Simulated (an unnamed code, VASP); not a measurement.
## One calculation of TlCl, two programs

INCAR

```
SYSTEM = TlCl
PREC = Accurate
ENCUT = 500
EDIFF = 1E-6
ISMEAR = 0
SIGMA = 0.02
LREAL = .FALSE.
LASPH = .TRUE.
NELM = 120
ALGO = Normal
ISIF = 2
LWAVE = .FALSE.
LCHARG = .FALSE.
GGA = PE
NBANDS = 17
GGA_COMPAT = .FALSE.
```

The input KPOINTS:

```
Automatic mesh
0
G
  8 8 8
  0 0 0
```

The input POSCAR:

```
TlCl
1.0
    3.9557570707      0.0000000000      0.0000000000
    0.0000000000      3.9557570707      0.0000000000
    0.0000000000      0.0000000000      3.9557570707
Tl Cl
1 1
Direct
    0.0000000000      0.0000000000      0.0000000000
    0.5000000000      0.5000000000      0.5000000000
```

Input for the unnamed code:

```yaml
crystal:
  lattice:
    - [3.9557570707, 0.0, 0.0]
    - [0.0, 3.9557570707, 0.0]
    - [0.0, 0.0, 3.9557570707]
  atoms:
    - { symbol: Tl, position: [0.0, 0.0, 0.0] }
    - { symbol: Cl, position: [0.5, 0.5, 0.5] }
basis:
  ecutwfc: 420
kpoints:
  mp_grid: { grid: [8, 8, 8] }
hamiltonian:
  xc: pbe
scf:
  occupations: { method: gaussian, width: 0.02 }
output:
  forces: true
  stress: true
  eigenvalues: true
  populations: true
```

Alike in both runs: task single point; functional PBE; k mesh 8 × 8 × 8; occupations gaussian, width 0.02 eV; no spin polarisation.

|  | VASP | unnamed code |
| --- | --- | --- |
| version | VASP 6.6.1 | unnamed code |
| potentials or method | VASP PAW PBE potentials, release 64 (Tl_d, Cl), cutoff 500 eV | scalar-relativistic, plane waves, PAW |
| valence electrons in the cell | 20 | 20 |

```tsv
	VASP	unnamed code	unnamed code less VASP
gap on the k mesh at the Fermi level (eV)	2.30	2.29	-0.006
least direct gap on the mesh (eV)	2.30	2.29	-0.006
pressure (GPa)	-0.9	-0.8	+0.08
```

Neither program's run includes spin-orbit coupling.

Time and hardware:

- unnamed code: 8.6 s of wall time on 1 thread (processor not recorded), started by `dft run input.yaml --threads 1 --pin off --max-ram 1331MiB --backend cpu --events-out ev --progress --plain --runs-dir out`.

Each run was timed once on a host shared with other jobs, which can slow it. A time includes anything else that the run computed. The unnamed code was a development build. These times show the scale of the cost.
